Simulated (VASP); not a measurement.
# Cs3Pt (Pm-3m) in VASP: further runs

Runs on Cs3Pt. Level: PBE. Tasks: single point.

All numbers are computed with VASP 6.6.1; they aren't measurements. Logs are shortened: lines on timing, memory, paths and dates and some standing lists are left out, and cuts for length are marked.

## Step 1: The cell of the first run

The structure is cubic, space group Pm-3m (No. 221). The conventional cell has a = 5.778 Å, b = 5.778 Å, c = 5.778 Å, α = 90.00°, β = 90.00°, γ = 90.00°. Within 5.4 Å of Pt (site symmetry m-3m) lie 12 Cs at 4.09 Å. Within 5.4 Å of Cs (site symmetry 4/mmm) lie 4 Pt at 4.09 Å and 8 Cs at 4.09 Å.

## Step 2: Single point, PBE

The input, INCAR:

```
SYSTEM = Cs3Pt
PREC = Accurate
ENCUT = 520
EDIFF = 1E-6
ISMEAR = 1
SIGMA = 0.05
LREAL = .False.
LASPH = .True.
NELM = 100
ALGO = Normal
ISIF = 2
LWAVE = .False.
LCHARG = .False.
GGA = PE
NBANDS = 26
```

The input, KPOINTS:

```
regular mesh
0
Gamma
  5 5 5
  0 0 0
```

The input, POSCAR:

```
Cs3Pt
1.0
    5.7776530000      0.0000000000      0.0000000000
    0.0000000000      5.7776530000      0.0000000000
    0.0000000000      0.0000000000      5.7776530000
Pt Cs
1 3
Direct
    0.5000000000      0.5000000000      0.5000000000
    0.5000000000      0.0000000000      0.0000000000
    0.0000000000      0.5000000000      0.0000000000
    0.0000000000      0.0000000000      0.5000000000
```

Potentials or basis: VASP PAW PBE potentials, release 64 (Pt, Cs_sv).

Launch:

```console
$ cat potpaw_PBE.64/Pt/POTCAR potpaw_PBE.64/Cs_sv/POTCAR > POTCAR
$ mpirun -np 1 vasp_std > vasp.out
```

OUTCAR:

```text
SYSTEM = Cs3Pt
   PREC = Accurate
   ENCUT = 520
   EDIFF = 1E-6
   ISMEAR = 1
   LREAL = .False.
   LASPH = .True.
   NELM = 100
   ISIF = 2
   GGA = PE

 ion  position               nearest neighbor table
   1  0.500  0.500  0.500-
   2  0.500  0.000  0.000-
   3  0.000  0.500  0.000-
   4  0.000  0.000  0.500-

  LATTYP: Found a simple cubic cell.
 ALAT       =     5.7776530000

  Lattice vectors:

 A1 = (   5.7776530000,   0.0000000000,   0.0000000000)
 A2 = (   0.0000000000,   5.7776530000,   0.0000000000)
 A3 = (   0.0000000000,   0.0000000000,   5.7776530000)

Analysis of symmetry for initial positions (statically):
=====================================================================
 Subroutine PRICEL returns:
 Original cell was already a primitive cell.

 Routine SETGRP: Setting up the symmetry group for a
 simple cubic supercell.

 Subroutine GETGRP returns: Found 48 space group operations
 (whereof 48 operations were pure point group operations)
 out of a pool of 48 trial point group operations.

The static configuration has the point symmetry O_h .

Analysis of symmetry for dynamics (positions and initial velocities):
=====================================================================
 Subroutine PRICEL returns:
 Original cell was already a primitive cell.

 Routine SETGRP: Setting up the symmetry group for a
 simple cubic supercell.

 Subroutine GETGRP returns: Found 48 space group operations
 (whereof 48 operations were pure point group operations)
 out of a pool of 48 trial point group operations.

The dynamic configuration has the point symmetry O_h .

 Subroutine INISYM returns: Found 48 space group operations
 (whereof 48 operations are pure point group operations),
 and found     1 'primitive' translations

----------------------------------------------------------------------------------------

                                     Primitive cell

  volume of cell :     192.8654

  direct lattice vectors                    reciprocal lattice vectors
     5.777653000  0.000000000  0.000000000     0.173080661  0.000000000  0.000000000
     0.000000000  5.777653000  0.000000000     0.000000000  0.173080661  0.000000000
     0.000000000  0.000000000  5.777653000     0.000000000  0.000000000  0.173080661

  length of vectors
     5.777653000  5.777653000  5.777653000     0.173080661  0.173080661  0.173080661

  position of ions in fractional coordinates (direct lattice)
     0.500000000  0.500000000  0.500000000
     0.500000000  0.000000000  0.000000000
     0.000000000  0.500000000  0.000000000
     0.000000000  0.000000000  0.500000000

  ion indices of the primitive-cell ions
   primitive index   ion index
                 1           1
                 2           2
                 3           3
                 4           4

----------------------------------------------------------------------------------------

 KPOINTS: regular mesh

Automatic generation of k-mesh.
 Grid dimensions read from file:
 generate k-points for:    5    5    5

 Generating k-lattice:

  Cartesian coordinates                     Fractional coordinates (reciprocal lattice)
     0.034616132  0.000000000  0.000000000     0.200000000  0.000000000  0.000000000
     0.000000000  0.034616132  0.000000000     0.000000000  0.200000000  0.000000000
     0.000000000  0.000000000  0.034616132     0.000000000  0.000000000  0.200000000

  Length of vectors
     0.034616132  0.034616132  0.034616132

  Shift w.r.t. Gamma in fractional coordinates (k-lattice)
     0.000000000  0.000000000  0.000000000

 Subroutine IBZKPT returns following result:
 ===========================================

 Found     10 irreducible k-points:

 Following reciprocal coordinates:
            Coordinates               Weight
  0.000000  0.000000  0.000000      1.000000
  0.200000  0.000000  0.000000      6.000000
  0.400000  0.000000  0.000000      6.000000
  0.200000  0.200000  0.000000     12.000000
  0.400000  0.200000  0.000000     24.000000
  0.400000  0.400000  0.000000     12.000000
  0.200000  0.200000  0.200000      8.000000
  0.400000  0.200000  0.200000     24.000000
  0.400000  0.400000  0.200000     24.000000
  0.400000  0.400000  0.400000      8.000000
   k-points           NKPTS =     10   k-points in BZ     NKDIM =     10   number of bands    NBANDS=     26
   number of dos      NEDOS =    301   number of ions     NIONS =      4
   total plane-waves  NPLWV = 110592
   dimension x,y,z NGX =    48 NGY =   48 NGZ =   48
   dimension x,y,z NGXF=    96 NGYF=   96 NGZF=   96
   ions per type =               1   3
   NGX,Y,Z   is equivalent  to a cutoff of  13.81, 13.81, 13.81 a.u.
   NGXF,Y,Z  is equivalent  to a cutoff of  27.62, 27.62, 27.62 a.u.
 SYSTEM =  Cs3Pt
   PREC   = accura    normal or accurate (medium, high low for compatibility)
   ISTART =      0    job   : 0-new  1-cont  2-samecut
   ICHARG =      2    charge: 1-file 2-atom 10-const
   ISPIN  =      1    spin polarized calculation?
   LNONCOLLINEAR =      F non collinear calculations
   LSORBIT =      F    spin-orbit coupling
   LASPH  =      T    aspherical Exc in radial PAW
   ENCUT  =  520.0 eV  38.22 Ry    6.18 a.u.  10.74 10.74 10.74*2*pi/ulx,y,z
   NELM   =    100;   NELMIN=  2; NELMDL= -5     # of ELM steps
   EDIFF  = 0.1E-05   stopping-criterion for ELM
   LREAL  =      F    real-space projection
   EDIFFG = 0.1E-04   stopping-criterion for IOM
   NSW    =      0    number of steps for IOM
   IBRION =     -1    ionic relax: 0-MD 1-quasi-New 2-CG
   NFREE  =      0    steps in history (QN), initial steepest desc. (CG)
   ISIF   =      2    stress and relaxation
   ISYM   =      2    0-nonsym 1-usesym 2-fastsym
   POTIM  = 0.5000    time-step for ionic-motion
   TEBEG  =    0.0;   TEEND  =   0.0 temperature during run
   PSTRESS=    0.0 pullay stress
   NELECT =      37.0000    total number of electrons
   NUPDOWN=      -1.0000    fix difference up-down
   EMIN   =  10.00;   EMAX   =-10.00  energy-range for DOS
   EFERMI =   0.00;   METHOD = LEGACY
   ISMEAR =     1;   SIGMA  =   0.05  broadening in eV -4-tet -1-fermi 0-gaus
   EFERMI_NEDOS =   21; number of points for ismear=-14 and -15
   IALGO  =     38    algorithm
   IMIX   =      4    mixing-type and parameters
     AMIX     =   0.40;   BMIX     =  1.00
     AMIX_MAG =   1.60;   BMIX_MAG =  1.00
  volume/ion in A,a.u.               =      48.22       325.38
  Fermi-wavevector in a.u.,A,eV,Ry     =   0.944185  1.784252 12.129405  0.891486
  Thomas-Fermi vector in A             =   2.071966
   LORBIT       =      0    0 simple, 1 ext, 2 COOP (PROOUT), +10 PAW based schemes
   GGA     = PE    functional components
   LHFCALC =     F    Hartree Fock is set to
   AEXX    =    0.0000 exact exchange contribution
   IVDW    =     0    specifies the selected vdW correction
   LEPSILON=     F    determine dielectric tensor
   LRPA    =     F    only Hartree local field effects (RPA)
 non-spin polarized calculation
 Methfessel and Paxton  Order N= 1 SIGMA  =   0.05
  energy-cutoff  :      520.00
  volume of cell :      192.87
 maximum number of plane-waves:      5220
 NGX is ok and might be reduce to    48

 number of electron      37.0000008 magnetization

 Free energy of the ion-electron system (eV)
  ---------------------------------------------------
  ext. energy  EPLUGINS =         0.00000000
  ---------------------------------------------------
  free energy    TOTEN  =        -7.78957043 eV

  energy without entropy =       -7.78871231  energy(sigma->0) =       -7.78928439

 E-fermi :   2.8651     XC(G=0):  -7.8964

 val. band max:        2.7842551756   @ k =   0.4000   0.2000   0.0000
 cond. band min:       2.8837696191   @ k =   0.4000   0.2000   0.2000
 fundamental gap:      0.0995144435
 Fermi energy:         2.8650818732

 k-point     1 :       0.0000    0.0000    0.0000
  band No.  band energies     occupation
      1     -20.8337      2.00000
      2     -20.6055      2.00000
      3     -20.6055      2.00000
      4      -8.1308      2.00000
      5      -8.1308      2.00000
      6      -8.1308      2.00000
[... 18 lines left out ...]
     25       6.0609      0.00000
     26       6.0609      0.00000

 k-point     2 :       0.2000    0.0000    0.0000
  band No.  band energies     occupation
      1     -20.8149      2.00000
      2     -20.6249      2.00000
      3     -20.6051      2.00000
      4      -8.0808      2.00000
      5      -8.0808      2.00000
      6      -8.0565      2.00000
[... 18 lines left out ...]
     25       5.7523      0.00000
     26       5.8205      0.00000

 k-point     3 :       0.4000    0.0000    0.0000
  band No.  band energies     occupation
      1     -20.7709      2.00000
      2     -20.6698      2.00000
      3     -20.6046      2.00000
      4      -7.9770      2.00000
      5      -7.9770      2.00000
      6      -7.8424      2.00000
[... 18 lines left out ...]
     25       6.0010      0.00000
     26       6.0480      0.00000

 k-point     4 :       0.2000    0.2000    0.0000
  band No.  band energies     occupation
      1     -20.7974      2.00000
      2     -20.6319      2.00000
      3     -20.6156      2.00000
      4      -8.1387      2.00000
      5      -8.0287      2.00000
      6      -7.8979      2.00000
[... 18 lines left out ...]
     25       5.3973      0.00000
     26       5.7814      0.00000

 k-point     5 :       0.4000    0.2000    0.0000
  band No.  band energies     occupation
      1     -20.7560      2.00000
      2     -20.6698      2.00000
      3     -20.6190      2.00000
      4      -8.0932      2.00000
      5      -7.9175      2.00000
      6      -7.7745      2.00000
[... 18 lines left out ...]
     25       5.6197      0.00000
     26       5.7790      0.00000

 k-point     6 :       0.4000    0.4000    0.0000
  band No.  band energies     occupation
      1     -20.7189      2.00000
      2     -20.6739      2.00000
      3     -20.6513      2.00000
      4      -8.1719      2.00000
      5      -7.9429      2.00000
      6      -7.7762      2.00000
[... 18 lines left out ...]
     25       5.0943      0.00000
     26       5.9037      0.00000

 k-point     7 :       0.2000    0.2000    0.2000
  band No.  band energies     occupation
      1     -20.7816      2.00000
      2     -20.6315      2.00000
      3     -20.6315      2.00000
      4      -8.2283      2.00000
      5      -7.8655      2.00000
      6      -7.8655      2.00000
[... 18 lines left out ...]
     25       5.1170      0.00000
     26       6.0898      0.00000

 k-point     8 :       0.4000    0.2000    0.2000
  band No.  band energies     occupation
      1     -20.7434      2.00000
      2     -20.6696      2.00000
      3     -20.6309      2.00000
      4      -8.2481      2.00000
      5      -7.8078      2.00000
      6      -7.7832      2.00000
[... 18 lines left out ...]
     25       5.3413      0.00000
     26       5.7084      0.00000

 k-point     9 :       0.4000    0.4000    0.2000
  band No.  band energies     occupation
      1     -20.7120      2.00000
      2     -20.6735      2.00000
      3     -20.6571      2.00000
      4      -8.3643      2.00000
      5      -7.9409      2.00000
      6      -7.7713      2.00000
[... 18 lines left out ...]
     25       5.3588      0.00000
     26       5.8469      0.00000

 k-point    10 :       0.4000    0.4000    0.4000
  band No.  band energies     occupation
      1     -20.6949      2.00000
      2     -20.6728      2.00000
      3     -20.6728      2.00000
      4      -8.5441      2.00000
      5      -7.9389      2.00000
      6      -7.9240      2.00000
[... 18 lines left out ...]
     25       5.7328      0.00000
     26       5.9653      0.00000

------------------------ aborting loop because EDIFF is reached ----------------------------------------

  FORCE on cell =-STRESS in cart. coord.  units (eV):
  Direction    XX          YY          ZZ          XY          YZ          ZX
  --------------------------------------------------------------------------------------
  -------------------------------------------------------------------------------------
  Total       -0.2304406     -0.2304406     -0.2304406      0.0000000      0.0000000     -0.0000000
  in kB       -1.9143228     -1.9143228     -1.9143228      0.0000000      0.0000000     -0.0000000
  external PRESSURE =      -1.9143228 kB  Pullay stress =       0.0000000 kB

 VOLUME and BASIS-vectors are now :
 -----------------------------------------------------------------------------
  energy-cutoff  :      520.00
  volume of cell :      192.87
      direct lattice vectors                 reciprocal lattice vectors
     5.777653000  0.000000000  0.000000000     0.173080661  0.000000000  0.000000000
     0.000000000  5.777653000  0.000000000     0.000000000  0.173080661  0.000000000
     0.000000000  0.000000000  5.777653000     0.000000000  0.000000000  0.173080661

 POSITION                                       TOTAL-FORCE (eV/Angst)
 -----------------------------------------------------------------------------------
      2.88883      2.88883      2.88883         0.000000      0.000000      0.000000
      2.88883      0.00000      0.00000         0.000000      0.000000      0.000000
      0.00000      2.88883      0.00000         0.000000      0.000000      0.000000
      0.00000      0.00000      2.88883         0.000000      0.000000      0.000000
 -----------------------------------------------------------------------------------
    total drift:                                0.000000     -0.000000      0.000000

  FREE ENERGIE OF THE ION-ELECTRON SYSTEM (eV)
  ---------------------------------------------------
  free  energy   TOTEN  =        -7.7895704276 eV

  energy  without entropy=       -7.7887123135  energy(sigma->0) =       -7.78928439
```

Run time: 40 s. Hardware: 1 thread of Oxide Virtual Turin-like, shared host; peak memory 0.3 GiB.

What came out:

| Item | Value |
| --- | --- |
| Free energy | -7.7896 eV |
| Pressure | -0.2 GPa |
| Band gap on the k mesh | zero (an odd number of electrons rules out a gap without spin polarisation) |

Caveat: spin-orbit coupling is left out, which moves the levels of the heavy elements.

## Step 3: Single point, PBE

The input, INCAR:

```
ALGO     = Fast           # electronic algorithm
EDIFF    = 1E-6           # SCF threshold, eV
ENCUT    = 520            # plane-wave cutoff, eV
GGA      = PE             # functional
ISIF     = 2              # what is computed and relaxed
ISMEAR   = 1              # smearing method
LASPH    = True           # aspherical terms in the spheres
LCHARG   = False          # write CHGCAR
LREAL    = False          # projectors in reciprocal space
LWAVE    = False          # write WAVECAR
NBANDS   = 26             # bands
NELM     = 80             # most SCF steps
PREC     = Accurate       # precision mode
SIGMA    = 0.05           # smearing width, eV
```

The input, KPOINTS:

```
k-points
0
Gamma
  7 7 7
```

POSCAR is that of step 2.

Potentials or basis: VASP PAW PBE potentials, release 64 (Pt, Cs_sv).

Launch:

```console
$ cat potpaw_PBE.64/Pt/POTCAR potpaw_PBE.64/Cs_sv/POTCAR > POTCAR
$ mpirun -np 1 vasp_std > vasp.out
```

Run time: 87 s. Hardware: 1 thread of Oxide Virtual Turin-like, shared host; peak memory 0.34 GiB.

Results (log left out):

- Free energy: -7.8059 eV
- Pressure: -0.3 GPa
- Band gap on the k mesh: zero (an odd number of electrons rules out a gap without spin polarisation)

Levels at points of the mesh, in eV from the Fermi level:
```tsv
k point	band 17	band 18	band 19	band 20	band 21	band 22
(0.00, 0.00, 0.00)	-1.30	-1.30	-1.02	1.57	1.57	1.57
```

Caveat: spin-orbit coupling is left out, which moves the levels of the heavy elements.

## Step 4: Single point, PBE

The input, INCAR:

```
  PREC = Accurate
  ENCUT = 520
  EDIFF = 1E-6
  ISMEAR = 1
  SIGMA = 0.05
  LREAL = F
  LASPH = T
  NELM = 80
  ALGO = Fast
  ISIF = 2
  LWAVE = F
  LCHARG = F
  GGA = PE
  NBANDS = 26
```

The input, KPOINTS:

```
regular mesh
0
Gamma
  8 8 8
```

POSCAR is that of step 3.

Launch:

```console
$ cat potpaw_PBE.64/Pt/POTCAR potpaw_PBE.64/Cs_sv/POTCAR > POTCAR
$ mpirun -np 1 vasp_std > vasp.out
```

Run time: 2.3 min. Hardware: 1 thread of Oxide Virtual Turin-like, shared host; peak memory 0.39 GiB.

Results (log left out):

| Property | Result |
| --- | --- |
| Free energy | -7.7969 eV |
| Pressure | -0.3 GPa |
| Band gap on the k mesh | zero (an odd number of electrons rules out a gap without spin polarisation) |

Levels at points of the mesh, in eV from the Fermi level:
| k point | band 16 | band 17 | band 18 | band 19 | band 20 | band 21 | band 22 | band 23 |
| --- | --- | --- | --- | --- | --- | --- | --- | --- |
| (0.00, 0.00, 0.00) | -1.38 | -1.38 | -1.38 | -1.09 | 1.50 | 1.50 | 1.50 | 1.71 |
| (0.50, 0.00, 0.00) | -1.18 | -1.18 | -1.17 | -0.44 | 0.25 | 1.49 | 1.49 | 1.54 |
| (0.50, 0.50, 0.00) | -1.18 | -1.18 | -1.12 | 0.60 | 0.60 | 1.03 | 1.31 | 1.89 |
| (0.50, 0.50, 0.50) | -1.42 | -1.16 | -1.16 | 0.93 | 0.93 | 0.93 | 2.22 | 2.22 |

Caveat: spin-orbit coupling is left out, which moves the levels of the heavy elements.

## Step 5: The runs side by side

```tsv
k mesh	gap on the mesh (eV)	pressure (GPa)
5 × 5 × 5	none	-0.2
7 × 7 × 7	none	-0.3
8 × 8 × 8	none	-0.3
```

Alike in all rows: task single point; level PBE; potentials or basis VASP PAW PBE potentials, release 64 (Pt, Cs_sv); no spin polarisation; cell as given; cutoff (eV) 520; smearing methfessel-paxton 0.05 eV.

Caveats: spin-orbit coupling is left out, which moves the levels of the heavy elements.

Absolute energies hang on the potentials; compare differences alone.

The gap in the log of VASP goes by the Fermi energy; the results here count the filled bands.